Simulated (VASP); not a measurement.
# Ru3S2 (R32) in VASP: single point with r2SCAN

Aim: the single point of Ru3S2 with r2SCAN.

Everything below comes from runs of VASP 6.6.1. Logs are shortened: lines on timing, memory, paths and dates and some standing lists are left out, and cuts for length are marked.

### Step 1. The cell of the first run

It takes space group R32 (No. 155, trigonal). The conventional cell has a = 6.036 Å, b = 6.036 Å, c = 7.498 Å, α = 90.00°, β = 90.00°, γ = 120.00°. Within 3.1 Å of Ru (site symmetry 2) lie 4 S at 2.37 to 2.41 Å and 4 Ru at 2.63 to 2.67 Å. Within 3.1 Å of S (site symmetry 3) lie 6 Ru at 2.37 to 2.41 Å.

### Step 2. Single point, r2SCAN

POSCAR reads:

```
Ru3S2
1.0
    4.2885540000      0.0000000000      0.0000000000
    0.0404964200      4.2883651200      0.0000000000
    0.0404964200      0.0401075100      4.2881752400
Ru S
3 2
Direct
    0.5000000000      0.2449000000      0.7551000000
    0.7551000000      0.5000000000      0.2449000000
    0.2449000000      0.7551000000      0.5000000000
    0.2521000000      0.2521000000      0.2521000000
    0.7479000000      0.7479000000      0.7479000000
```

INCAR.step1 reads:

```
PREC = Accurate
ENCUT = 520
ISMEAR = -5
SIGMA = 0.1
LREAL = F
LASPH = T
NELM = 100
LMAXMIX = 4
NBANDS = 35
GGA = PE
ALGO = Normal
EDIFF = 1E-4
LWAVE = T
LCHARG = F
```

INCAR.step2 reads:

```
PREC = Accurate
ENCUT = 520
EDIFF = 1E-6
ISMEAR = -1
SIGMA = 0.1
LREAL = F
LASPH = T
NELM = 100
ALGO = Normal
ISIF = 2
LWAVE = F
LCHARG = F
LMAXMIX = 4
METAGGA = R2SCAN
LMIXTAU = T
LORBIT = 11
NBANDS = 35
ISTART = 1
```

KPOINTS reads:

```
Automatic mesh
0
Gamma
  8 8 8
```

Potentials or basis: VASP PAW PBE potentials, release 64 (Ru_pv, S).

On the command line:

```sh
> cat potpaw_PBE.64/Ru_pv/POTCAR potpaw_PBE.64/S/POTCAR > POTCAR
> cp INCAR.step1 INCAR
> mpirun -np 1 vasp_std > vasp.out
> cp INCAR.step2 INCAR
> mpirun -np 1 vasp_std > vasp.out
```

OUTCAR:

```text
PREC = Accurate
   ENCUT = 520
   EDIFF = 1E-6
   ISMEAR = -1
   LREAL = F
   LASPH = T
   NELM = 100
   ISIF = 2
   METAGGA = R2SCAN
   LORBIT = 11
   ISTART = 1

 ion  position               nearest neighbor table
   1  0.500  0.245  0.755-   4 2.37   5 2.37   4 2.41   5 2.41   2 2.63   3 2.63   2 2.67   3 2.67

   2  0.755  0.500  0.245-   4 2.37   5 2.37   5 2.41   4 2.41   1 2.63   3 2.63   3 2.67   1 2.67

   3  0.245  0.755  0.500-   5 2.37   4 2.37   4 2.41   5 2.41   1 2.63   2 2.63   2 2.67   1 2.67

   4  0.252  0.252  0.252-   1 2.37   2 2.37   3 2.37   3 2.41   1 2.41   2 2.41
   5  0.748  0.748  0.748-   3 2.37   1 2.37   2 2.37   2 2.41   3 2.41   1 2.41

  LATTYP: Found a trigonal (rhomboedric) cell.
 ALAT       =     4.2885563261
 COS(alpha) =     0.0094409737

  Lattice vectors:

 A1 = (   4.2885540000,   0.0000000000,   0.0000000000)
 A2 = (   0.0404964200,   4.2883651200,   0.0000000000)
 A3 = (   0.0404964200,   0.0401075100,   4.2881752400)

Analysis of symmetry for initial positions (statically):
=====================================================================
 Subroutine PRICEL returns:
 Original cell was already a primitive cell.

 Routine SETGRP: Setting up the symmetry group for a
 trigonal (rhombohedral) supercell.

 Subroutine GETGRP returns: Found  6 space group operations
 (whereof  6 operations were pure point group operations)
 out of a pool of 12 trial point group operations.

The static configuration has the point symmetry D_3 .

Analysis of symmetry for dynamics (positions and initial velocities):
=====================================================================
 Subroutine PRICEL returns:
 Original cell was already a primitive cell.

 Routine SETGRP: Setting up the symmetry group for a
 trigonal (rhombohedral) supercell.

 Subroutine GETGRP returns: Found  6 space group operations
 (whereof  6 operations were pure point group operations)
 out of a pool of 12 trial point group operations.

The dynamic configuration has the point symmetry D_3 .

 Subroutine INISYM returns: Found  6 space group operations
 (whereof  6 operations are pure point group operations),
 and found     1 'primitive' translations

----------------------------------------------------------------------------------------

                                     Primitive cell

  volume of cell :      78.8633

  direct lattice vectors                    reciprocal lattice vectors
     4.288554000  0.000000000  0.000000000     0.233178829 -0.002201983 -0.002181485
     0.040496420  4.288365120  0.000000000     0.000000000  0.233189099 -0.002181029
     0.040496420  0.040107510  4.288175240     0.000000000  0.000000000  0.233199425

  length of vectors
     4.288554000  4.288556326  4.288554006     0.233199430  0.233199299  0.233199425

  position of ions in fractional coordinates (direct lattice)
     0.500000000  0.244900000  0.755100000
     0.755100000  0.500000000  0.244900000
     0.244900000  0.755100000  0.500000000
     0.252100000  0.252100000  0.252100000
     0.747900000  0.747900000  0.747900000

  ion indices of the primitive-cell ions
   primitive index   ion index
                 1           1
                 2           2
                 3           3
                 4           4
                 5           5

----------------------------------------------------------------------------------------

 KPOINTS: Automatic mesh

Automatic generation of k-mesh.
 Grid dimensions read from file:
 generate k-points for:    8    8    8

 Generating k-lattice:

  Cartesian coordinates                     Fractional coordinates (reciprocal lattice)
     0.029147354 -0.000275248 -0.000272686     0.125000000  0.000000000  0.000000000
     0.000000000  0.029148637 -0.000272629     0.000000000  0.125000000 -0.000000000
     0.000000000  0.000000000  0.029149928     0.000000000  0.000000000  0.125000000

  Length of vectors
     0.029149929  0.029149912  0.029149928

  Shift w.r.t. Gamma in fractional coordinates (k-lattice)
     0.000000000  0.000000000  0.000000000

 Subroutine IBZKPT returns following result:
 ===========================================

 Found     65 irreducible k-points:

 Following reciprocal coordinates:
            Coordinates               Weight
  0.000000  0.000000  0.000000      1.000000
  0.125000  0.000000  0.000000      6.000000
  0.250000  0.000000  0.000000      6.000000
  0.375000  0.000000 -0.000000      6.000000
  0.500000  0.000000  0.000000      3.000000
  0.125000  0.125000 -0.000000      6.000000
[... 16 lines left out ...]
  0.250000  0.125000  0.125000      6.000000
  0.375000  0.125000  0.125000      6.000000
 [... further k-points ...]
   k-points           NKPTS =     65   k-points in BZ     NKDIM =     65   number of bands    NBANDS=     35
   number of dos      NEDOS =    301   number of ions     NIONS =      5
   total plane-waves  NPLWV =  32768
   dimension x,y,z NGX =    32 NGY =   32 NGZ =   32
   dimension x,y,z NGXF=    64 NGYF=   64 NGZF=   64
   ions per type =               3   2
   NGX,Y,Z   is equivalent  to a cutoff of  12.40, 12.40, 12.40 a.u.
   NGXF,Y,Z  is equivalent  to a cutoff of  24.81, 24.81, 24.81 a.u.
 SYSTEM =  unknown system
   PREC   = accura    normal or accurate (medium, high low for compatibility)
   ISTART =      1    job   : 0-new  1-cont  2-samecut
   ICHARG =      0    charge: 1-file 2-atom 10-const
   ISPIN  =      1    spin polarized calculation?
   LNONCOLLINEAR =      F non collinear calculations
   LSORBIT =      F    spin-orbit coupling
   LASPH  =      T    aspherical Exc in radial PAW
   ENCUT  =  520.0 eV  38.22 Ry    6.18 a.u.   7.97  7.97  7.97*2*pi/ulx,y,z
   NELM   =    100;   NELMIN=  2; NELMDL=  0     # of ELM steps
   EDIFF  = 0.1E-05   stopping-criterion for ELM
   LREAL  =      F    real-space projection
   EDIFFG = 0.1E-04   stopping-criterion for IOM
   NSW    =      0    number of steps for IOM
   IBRION =     -1    ionic relax: 0-MD 1-quasi-New 2-CG
   NFREE  =      0    steps in history (QN), initial steepest desc. (CG)
   ISIF   =      2    stress and relaxation
   ISYM   =      2    0-nonsym 1-usesym 2-fastsym
   POTIM  = 0.5000    time-step for ionic-motion
   TEBEG  =    0.0;   TEEND  =   0.0 temperature during run
   PSTRESS=    0.0 pullay stress
   NELECT =      54.0000    total number of electrons
   NUPDOWN=      -1.0000    fix difference up-down
   EMIN   =  10.00;   EMAX   =-10.00  energy-range for DOS
   EFERMI =   0.00;   METHOD = LEGACY
   ISMEAR =    -1;   SIGMA  =   0.10  broadening in eV -4-tet -1-fermi 0-gaus
   EFERMI_NEDOS =   21; number of points for ismear=-14 and -15
   IALGO  =     38    algorithm
   IMIX   =      4    mixing-type and parameters
     AMIX     =   0.40;   BMIX     =  1.00
     AMIX_MAG =   1.60;   BMIX_MAG =  1.00
  volume/ion in A,a.u.               =      15.77       106.44
  Fermi-wavevector in a.u.,A,eV,Ry     =   1.442938  2.726758 28.328286  2.082070
  Thomas-Fermi vector in A             =   2.561402
   LORBIT       =     11    0 simple, 1 ext, 2 COOP (PROOUT), +10 PAW based schemes
   METAGGA = R2SCAN    functional components
   LHFCALC =     F    Hartree Fock is set to
   AEXX    =    0.0000 exact exchange contribution
   IVDW    =     0    specifies the selected vdW correction
   LEPSILON=     F    determine dielectric tensor
   LRPA    =     F    only Hartree local field effects (RPA)
 non-spin polarized calculation
  energy-cutoff  :      520.00
  volume of cell :       78.86
 maximum number of plane-waves:      2176
   NGX = 15   NGY = 15   NGZ = 15

 number of electron      54.0000004 magnetization

 Free energy of the ion-electron system (eV)
  ---------------------------------------------------
  ext. energy  EPLUGINS =         0.00000000
  ---------------------------------------------------
  free energy    TOTEN  =       -91.67682123 eV

  energy without entropy =      -91.50842408  energy(sigma->0) =      -91.59262266

 E-fermi :   9.2705     XC(G=0): -12.8761

 val. band max:        9.2624957503   @ k =  -0.3750   0.2500   0.1250
 cond. band min:       9.2742002725   @ k =   0.5000   0.1250   0.1250
 fundamental gap:      0.0117045222
 Fermi energy:         9.2705070733

 k-point     1 :       0.0000    0.0000    0.0000
  band No.  band energies     occupation
      1     -35.0711      2.00000
      2     -35.0711      2.00000
      3     -34.9796      2.00000
      4     -34.5693      2.00000
      5     -34.5660      2.00000
      6     -34.5659      2.00000
[... 27 lines left out ...]
     34      13.5882      0.00000
     35      13.5882      0.00000

 k-point     2 :       0.1250    0.0000    0.0000
  band No.  band energies     occupation
      1     -35.1285      2.00000
      2     -35.0089      2.00000
      3     -34.9757      2.00000
      4     -34.6016      2.00000
      5     -34.5688      2.00000
      6     -34.5513      2.00000
[... 27 lines left out ...]
     34      13.6921      0.00000
     35      14.3389      0.00000

 k-point     3 :       0.2500    0.0000    0.0000
  band No.  band energies     occupation
      1     -35.1722      2.00000
      2     -34.9919      2.00000
      3     -34.9229      2.00000
      4     -34.6511      2.00000
      5     -34.5717      2.00000
      6     -34.5494      2.00000
[... 27 lines left out ...]
     34      14.3728      0.00000
     35      15.1648      0.00000
[... 723 lines left out ...]
 k-point    23 :       0.2500    0.1250    0.1250
  band No.  band energies     occupation
      1     -35.2046      2.00000
      2     -35.0042      2.00000
      3     -34.8047      2.00000
      4     -34.7235      2.00000
      5     -34.6280      2.00000
      6     -34.5143      2.00000
[... 27 lines left out ...]
     34      15.0927      0.00000
     35      15.7430      0.00000

 k-point    24 :       0.3750    0.1250    0.1250
  band No.  band energies     occupation
      1     -35.1938      2.00000
      2     -35.0135      2.00000
      3     -34.8037      2.00000
      4     -34.7500      2.00000
      5     -34.6287      2.00000
      6     -34.5144      2.00000
[... 27 lines left out ...]
     34      15.6751      0.00000
     35      16.1086      0.00000

 [... further k-points ...]
[... 5 lines left out ...]
  --------------------------------------------------------------------------------------
  -------------------------------------------------------------------------------------
  Total       -0.3741326     -0.3804510     -0.3865904      0.3344531      0.3282261      0.3313394
  in kB       -7.6008297     -7.7291934     -7.8539209      6.7947053      6.6681994      6.7314477
  external PRESSURE =      -7.7279814 kB  Pullay stress =       0.0000000 kB

 VOLUME and BASIS-vectors are now :
 -----------------------------------------------------------------------------
  energy-cutoff  :      520.00
  volume of cell :       78.86
      direct lattice vectors                 reciprocal lattice vectors
     4.288554000  0.000000000  0.000000000     0.233178829 -0.002201983 -0.002181485
     0.040496420  4.288365120  0.000000000     0.000000000  0.233189099 -0.002181029
     0.040496420  0.040107510  4.288175240     0.000000000  0.000000000  0.233199425

 POSITION                                       TOTAL-FORCE (eV/Angst)
 -----------------------------------------------------------------------------------
      2.18477      1.08051      3.23800        -0.000000     -0.642115      0.648148
      3.26845      2.15400      1.05017         0.642085     -0.006062     -0.648148
      1.10109      3.25820      2.14409        -0.642085      0.648177      0.000000
      1.10156      1.09121      1.08105        -0.388786     -0.385132     -0.381546
      3.26798      3.23726      3.20713         0.388786      0.385132      0.381546
 -----------------------------------------------------------------------------------
    total drift:                                0.000032      0.000107     -0.000140

  FREE ENERGIE OF THE ION-ELECTRON SYSTEM (eV)
  ---------------------------------------------------
  free  energy   TOTEN  =       -91.6768212350 eV

  energy  without entropy=      -91.5084240787  energy(sigma->0) =      -91.59262266

 total charge

# of ion       s       p       d       tot
------------------------------------------
    1        0.327   6.255   6.133  12.716
    2        0.327   6.255   6.133  12.716
    3        0.327   6.255   6.133  12.716
    4        1.309   2.317   0.000   3.626
    5        1.309   2.317   0.000   3.626
--------------------------------------------------
tot          3.600  23.401  18.400  45.401
```

It took 3.1 min on 1 thread of Intel Xeon Platinum 8488C (Sapphire Rapids), shared host; peak memory 0.28 GiB.

Results:

```yaml
Free_energy: -91.6768 eV
Pressure: -0.8 GPa
Largest_force: 0.912 eV/Å
Band_gap_on_the_k_mesh: zero (band 27 reaches 9.69 eV, above the bottom of band 28 at 8.94 eV)
Valence_electrons_inside_the_program's_atomic_spheres: Ru 12.72; S 3.63
```

Forces on the atoms (eV/Å):
```
Ru   0.000 -0.642  0.648
Ru   0.642 -0.006 -0.648
Ru  -0.642  0.648  0.000
S   -0.389 -0.385 -0.382
S    0.389  0.385  0.382
```

Stress tensor (GPa, compression positive):
```
-0.76  0.68  0.67
 0.68 -0.77  0.67
 0.67  0.67 -0.79
```

Caveat: the PAW data sets were made with another functional, which shifts forces and pressure a little; tetrahedron occupations give inexact forces and stress in metals.
